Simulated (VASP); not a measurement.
Runs of VASP 6.6.1 on AgCl. The structure is that of space group P6_3/mmc (No. 194), or close to it. The cells are those of the table. 

```csv
level,cell,gap on the mesh (eV),pressure (GPa)
r2SCAN,"a = 4.426, b = 4.426, c = 5.606 Å, angles 90.0, 90.0, 120.0°, 4 atoms",1.73,2.8
PBE,"a = 4.515, b = 4.515, c = 5.975 Å, angles 90.0, 90.0, 120.0°, 4 atoms",1.34,-0.1
PBE,"a = 4.423, b = 4.423, c = 5.853 Å, angles 90.0, 90.0, 120.0°, 4 atoms",1.29,2.3
r2SCAN,"a = 4.518, b = 4.518, c = 5.723 Å, angles 90.0, 90.0, 120.0°, 4 atoms",1.77,-0.1
r2SCAN,"a = 4.563, b = 4.563, c = 5.780 Å, angles 90.0, 90.0, 120.0°, 4 atoms",(b),-1.1
r2SCAN,"a = 4.607, b = 4.607, c = 5.835 Å, angles 90.0, 90.0, 120.0°, 4 atoms",1.81,-2.0
PBE,"a = 4.560, b = 4.560, c = 6.034 Å, angles 90.0, 90.0, 120.0°, 4 atoms",1.36,-1.0
r2SCAN,"a = 4.473, b = 4.473, c = 5.665 Å, angles 90.0, 90.0, 120.0°, 4 atoms",1.75,(a)
PBE,"a = 4.518, b = 4.518, c = 5.723 Å, angles 90.0, 90.0, 120.0°, 4 atoms",1.36,1.1
PBE,"a = 4.604, b = 4.604, c = 6.092 Å, angles 90.0, 90.0, 120.0°, 4 atoms",1.38,-1.8
PBE,"a = 4.470, b = 4.470, c = 5.915 Å, angles 90.0, 90.0, 120.0°, 4 atoms",1.31,1.0
```

Alike in all rows: task single point; potentials or basis VASP PAW PBE potentials, release 64 (Ag, Cl); no spin polarisation; k mesh 6 × 6 × 4; cutoff (eV) 520; smearing gaussian 0.01 eV.

**Question.** Fill in the values left out.

**Answer.** (a) 1.2; (b) 1.79.

Caveats: the PAW data sets were made with another functional, which shifts forces and pressure a little (at least some runs).

A k mesh can miss the band edges, and the runs leave out spin-orbit coupling on Ag.

Wall-clock times with 4 atoms in the input: PBE single point (6 runs), 48 to 68 s each; r2SCAN single point (5 runs), 3.1 to 4.1 min each. They ran on one MPI rank of Intel Xeon Platinum 8375C (Ice Lake). Launch command: `mpirun -np 1 vasp_std > vasp.out`. The times give a sense of scale, and aren't a controlled comparison. The hosts were shared with other jobs, which can slow a run.
